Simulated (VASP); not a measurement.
The system is RbCl.

```xyz
2
Lattice="0.0000 3.2740 3.2740 3.2740 0.0000 3.2740 3.2740 3.2740 0.0000" Properties=species:S:1:pos:R:3 pbc="T T T"
Rb    0.0000    0.0000    0.0000
Cl    3.2740    3.2740    3.2740
```

Base run:

- Program: VASP 6.6.1
- Functional: r2SCAN
- Potentials or basis: VASP PAW PBE potentials, release 64 (Rb_sv, Cl)
- Cutoff: 550 eV
- k mesh: 7 × 7 × 7
- Occupations: fermi-dirac, width 0.05 eV
- Spin: no spin polarisation

Its results: band gap on the k mesh 5.65 eV; pressure 0.6 GPa.

Q: The run is repeated on the same cell with these changes: functional from r2SCAN to PBE; cutoff from 550 eV to 500 eV; k mesh from 7 × 7 × 7 to 6 × 6 × 6. What comes out?

A: Band gap on the k mesh 5.05 eV; pressure 1.2 GPa.

Several settings changed at once.

Caveats: the PAW data sets were made with another functional, which shifts forces and pressure a little (at least some runs); an odd mesh through Γ misses points on the zone boundary, where band edges can lie (at least some runs).

Wall times with 2 atoms in the input: PBE single point, 25 s on one MPI rank of Intel Xeon Platinum 8259CL (Skylake/Cascade Lake); r2SCAN single point, 2.4 min on one MPI rank of AMD EPYC 7R43 (Zen 3). Launch command: `mpirun -np 1 vasp_std > vasp.out`. This isn't a like-for-like benchmark. The hosts were shared with other jobs.
